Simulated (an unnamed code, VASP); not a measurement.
Cu in VASP and in the unnamed code

```
CELL_PARAMETERS angstrom
2.56651 0.00000 0.00000
0.00000 2.56651 0.00000
0.00000 0.00000 21.44440
ATOMIC_POSITIONS crystal
Cu 0.25000 0.25000 0.37507
Cu 0.75000 0.75000 0.45728
Cu 0.25000 0.25000 0.54272
Cu 0.75000 0.75000 0.62493
```

Alike in both runs: functional PBE; k mesh 14 × 14 × 1; occupations fermi-dirac, width 0.1 eV; no spin polarisation.

The unnamed code relaxed the structure, and its values are those at the end. VASP's run is a single point on that final structure, the one shown.

|  | VASP | unnamed code |
| --- | --- | --- |
| version | VASP 6.6.1 | unnamed code |
| potentials or method | VASP PAW PBE potentials, release 64 (Cu) | PAW with the unnamed code's default frozen-core files, scalar-relativistic |
| plane-wave cutoff (eV) | 520 | 420 |
| valence electrons in the cell | 44 | 76 |

```tsv
	VASP	unnamed code	unnamed code less VASP
rms of the force components (eV/Å)	0.013	0.004	-0.0093
```

VASP's potentials hold 44 valence electrons a cell and the unnamed code's 76, so a difference there can come from the potentials and not from the codes. The unnamed code's warnings: stress scf threshold loose.

Run times:

|  | VASP | unnamed code |
| --- | --- | --- |
| wall time | not given | 78 s |
| run on | 1 core | 1 thread |
| processor | Intel Xeon Platinum 8488C (Sapphire Rapids) | Intel Xeon Platinum 8375C (Ice Lake) |
| launch command | `mpirun -np 1 vasp_std > vasp.out` | `dft run input.yaml --threads 1 --pin off --max-ram 3584MiB --backend cpu --events-out ev --progress --plain --runs-dir out` |

Each time is that of a single run on a host shared with other jobs, which can slow it. The unnamed code's time covers its whole relaxation, of 4 steps. The unnamed code was a development build.
